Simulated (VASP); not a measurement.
# Ag in VASP: single point with revPBE

Aim: the single point of Ag with revPBE.

Program: VASP 6.6.1. These are calculated values, not measurements. Logs are shortened: lines on timing, memory, paths and dates and some standing lists are left out, and cuts for length are marked.

### Step 1. The cell of the first run

The cell holds a single atom in a box, 1 atom: a = 14.000 Å, b = 14.400 Å, c = 14.800 Å, α = 90.00°, β = 90.00°, γ = 90.00°.

### Step 2. Single point, revPBE, collinear spin

INCAR reads:

```
PREC = Accurate
ENCUT = 400
EDIFF = 1E-6
ISMEAR = -1
SIGMA = 0.01
LREAL = False
LASPH = True
NELM = 200
ALGO = Normal
ISIF = 2
LWAVE = False
LCHARG = False
ISPIN = 2
MAGMOM = 1
LORBIT = 11
LMAXMIX = 4
GGA = RE
NBANDS = 16
ISYM = 0
GGA_COMPAT = False
```

KPOINTS reads:

```
regular mesh
0
Gamma
  1 1 1
```

POSCAR reads:

```
Ag
1.0
   14.0000000000      0.0000000000      0.0000000000
    0.0000000000     14.4000000000      0.0000000000
    0.0000000000      0.0000000000     14.8000000000
Ag
1
Direct
    0.5000000000      0.5000000000      0.5000000000
```

Potentials or basis: VASP PAW PBE potentials, release 64 (Ag).

The run is started by

```console
$ cat potpaw_PBE.64/Ag/POTCAR > POTCAR
$ mpirun -np 1 vasp_gam > vasp.out
```

OUTCAR:

```text
PREC = Accurate
   ENCUT = 400
   EDIFF = 1E-6
   ISMEAR = -1
   LREAL = False
   LASPH = True
   NELM = 200
   ISIF = 2
   ISPIN = 2
   LORBIT = 11
   GGA = RE
   ISYM = 0

 ion  position               nearest neighbor table
   1  0.500  0.500  0.500-

IMPORTANT INFORMATION: All symmetrisations will be switched off!
NOSYMM: (Re-)initialisation of all symmetry stuff for point group C_1.

----------------------------------------------------------------------------------------

                                     Primitive cell

  volume of cell :    2983.6800

  direct lattice vectors                    reciprocal lattice vectors
    14.000000000  0.000000000  0.000000000     0.071428571  0.000000000  0.000000000
     0.000000000 14.400000000  0.000000000     0.000000000  0.069444444  0.000000000
     0.000000000  0.000000000 14.800000000     0.000000000  0.000000000  0.067567568

  length of vectors
    14.000000000 14.400000000 14.800000000     0.071428571  0.069444444  0.067567568

  position of ions in fractional coordinates (direct lattice)
     0.500000000  0.500000000  0.500000000

  ion indices of the primitive-cell ions
   primitive index   ion index
                 1           1

----------------------------------------------------------------------------------------

 KPOINTS: regular mesh

Automatic generation of k-mesh.
 Grid dimensions read from file:
 generate k-points for:    1    1    1

 Generating k-lattice:

  Cartesian coordinates                     Fractional coordinates (reciprocal lattice)
     0.071428571  0.000000000  0.000000000     1.000000000  0.000000000  0.000000000
     0.000000000  0.069444444  0.000000000     0.000000000  1.000000000  0.000000000
     0.000000000  0.000000000  0.067567568     0.000000000  0.000000000  1.000000000

  Length of vectors
     0.071428571  0.069444444  0.067567568

  Shift w.r.t. Gamma in fractional coordinates (k-lattice)
     0.000000000  0.000000000  0.000000000

 Subroutine IBZKPT returns following result:
 ===========================================

 Found      1 irreducible k-points:

 Following reciprocal coordinates:
            Coordinates               Weight
  0.000000  0.000000  0.000000      1.000000
   k-points           NKPTS =      1   k-points in BZ     NKDIM =      1   number of bands    NBANDS=     16
   number of dos      NEDOS =    301   number of ions     NIONS =      1
   total plane-waves  NPLWV = 903168
   dimension x,y,z NGX =    96 NGY =   96 NGZ =   98
   dimension x,y,z NGXF=   192 NGYF=  192 NGZF=  196
   ions per type =               1
   NGX,Y,Z   is equivalent  to a cutoff of  11.40, 11.08, 11.01 a.u.
   NGXF,Y,Z  is equivalent  to a cutoff of  22.80, 22.17, 22.02 a.u.
 SYSTEM =  unknown system
   PREC   = accura    normal or accurate (medium, high low for compatibility)
   ISTART =      0    job   : 0-new  1-cont  2-samecut
   ICHARG =      2    charge: 1-file 2-atom 10-const
   ISPIN  =      2    spin polarized calculation?
   LNONCOLLINEAR =      F non collinear calculations
   LSORBIT =      F    spin-orbit coupling
   LASPH  =      T    aspherical Exc in radial PAW
   ENCUT  =  400.0 eV  29.40 Ry    5.42 a.u.  22.83 23.48 24.14*2*pi/ulx,y,z
   NELM   =    200;   NELMIN=  2; NELMDL= -5     # of ELM steps
   EDIFF  = 0.1E-05   stopping-criterion for ELM
   LREAL  =      F    real-space projection
   EDIFFG = 0.1E-04   stopping-criterion for IOM
   NSW    =      0    number of steps for IOM
   IBRION =     -1    ionic relax: 0-MD 1-quasi-New 2-CG
   NFREE  =      0    steps in history (QN), initial steepest desc. (CG)
   ISIF   =      2    stress and relaxation
   ISYM   =      0    0-nonsym 1-usesym 2-fastsym
   POTIM  = 0.5000    time-step for ionic-motion
   TEBEG  =    0.0;   TEEND  =   0.0 temperature during run
   PSTRESS=    0.0 pullay stress
   NELECT =      11.0000    total number of electrons
   NUPDOWN=      -1.0000    fix difference up-down
   EMIN   =  10.00;   EMAX   =-10.00  energy-range for DOS
   EFERMI =   0.00;   METHOD = LEGACY
   ISMEAR =    -1;   SIGMA  =   0.01  broadening in eV -4-tet -1-fermi 0-gaus
   EFERMI_NEDOS =   21; number of points for ismear=-14 and -15
   IALGO  =     38    algorithm
   IMIX   =      4    mixing-type and parameters
     AMIX     =   0.40;   BMIX     =  1.00
     AMIX_MAG =   1.60;   BMIX_MAG =  1.00
  volume/ion in A,a.u.               =    2983.68     20134.87
  Fermi-wavevector in a.u.,A,eV,Ry     =   0.252904  0.477918  0.870232  0.063960
  Thomas-Fermi vector in A             =   1.072337
   LORBIT       =     11    0 simple, 1 ext, 2 COOP (PROOUT), +10 PAW based schemes
   GGA     = RE    functional components
   LHFCALC =     F    Hartree Fock is set to
   AEXX    =    0.0000 exact exchange contribution
   IVDW    =     0    specifies the selected vdW correction
   LEPSILON=     F    determine dielectric tensor
   LRPA    =     F    only Hartree local field effects (RPA)
 spin polarized calculation
  energy-cutoff  :      400.00
  volume of cell :     2983.68
 maximum number of plane-waves:     27122
 NGX is ok and might be reduce to    90

 number of electron      11.0000002 magnetization       1.0000000

 Free energy of the ion-electron system (eV)
  ---------------------------------------------------
  ext. energy  EPLUGINS =         0.00000000
  ---------------------------------------------------
  free energy    TOTEN  =        -0.21200604 eV

  energy without entropy =       -0.21200604  energy(sigma->0) =       -0.21200604

 E-fermi :  -4.3255     XC(G=0):  -0.3507

 val. band max:       -4.5716889959   @ k =   0.0000   0.0000   0.0000
 cond. band min:      -3.7673574446   @ k =   0.0000   0.0000   0.0000
 fundamental gap:      0.8043315513
 Fermi energy:        -4.3254515327

 spin component 1

 k-point     1 :       0.0000    0.0000    0.0000
  band No.  band energies     occupation
      1      -7.3549      1.00000
      2      -7.3549      1.00000
      3      -7.3549      1.00000
      4      -7.3549      1.00000
      5      -7.3548      1.00000
      6      -4.5717      1.00000
[... 8 lines left out ...]
     15       0.7391      0.00000
     16       0.7766      0.00000
 Fermi energy:        -4.3254515327

 spin component 2

 k-point     1 :       0.0000    0.0000    0.0000
  band No.  band energies     occupation
      1      -7.1466      1.00000
      2      -7.1466      1.00000
      3      -7.1466      1.00000
      4      -7.1466      1.00000
      5      -7.1466      1.00000
      6      -3.7674      0.00000
[... 8 lines left out ...]
     15       0.9169      0.00000
     16       0.9597      0.00000

------------------------ aborting loop because EDIFF is reached ----------------------------------------

  FORCE on cell =-STRESS in cart. coord.  units (eV):
  Direction    XX          YY          ZZ          XY          YZ          ZX
  --------------------------------------------------------------------------------------
  -------------------------------------------------------------------------------------
  Total       -0.0575229     -0.0590585     -0.0589781      0.0000000     -0.0000000     -0.0000000
  in kB       -0.0308887     -0.0317133     -0.0316701      0.0000000     -0.0000000     -0.0000000
  external PRESSURE =      -0.0314240 kB  Pullay stress =       0.0000000 kB

 VOLUME and BASIS-vectors are now :
 -----------------------------------------------------------------------------
  energy-cutoff  :      400.00
  volume of cell :     2983.68
      direct lattice vectors                 reciprocal lattice vectors
    14.000000000  0.000000000  0.000000000     0.071428571  0.000000000  0.000000000
     0.000000000 14.400000000  0.000000000     0.000000000  0.069444444  0.000000000
     0.000000000  0.000000000 14.800000000     0.000000000  0.000000000  0.067567568

 POSITION                                       TOTAL-FORCE (eV/Angst)
 -----------------------------------------------------------------------------------
      7.00000      7.20000      7.40000        -0.000000     -0.000000      0.000000
 -----------------------------------------------------------------------------------
    total drift:                               -0.000000     -0.000000      0.000000

  FREE ENERGIE OF THE ION-ELECTRON SYSTEM (eV)
  ---------------------------------------------------
  free  energy   TOTEN  =        -0.2120060391 eV

  energy  without entropy=       -0.2120060390  energy(sigma->0) =       -0.21200604

 total charge

# of ion       s       p       d       tot
------------------------------------------
    1        0.369   0.000   9.343   9.712

 magnetization (x)

# of ion       s       p       d       tot
------------------------------------------
    1        0.369   0.000  -0.026   0.343
```

It took 4.5 min on 1 thread of Intel Xeon 8481C, shared host; peak memory 1.9 GiB.

Results:

| Property | Result |
| --- | --- |
| Free energy | -0.2120 eV |
| Pressure | 0.0 GPa |
| Band gap on the k mesh | 0.80 eV |
| Net moment | 1.00 μB per cell |
| Site moments | Ag +0.34 μB |
| Valence electrons inside the program's atomic spheres | Ag 9.71 |

Caveat: the PAW data sets were made with another functional, which shifts forces and pressure a little.
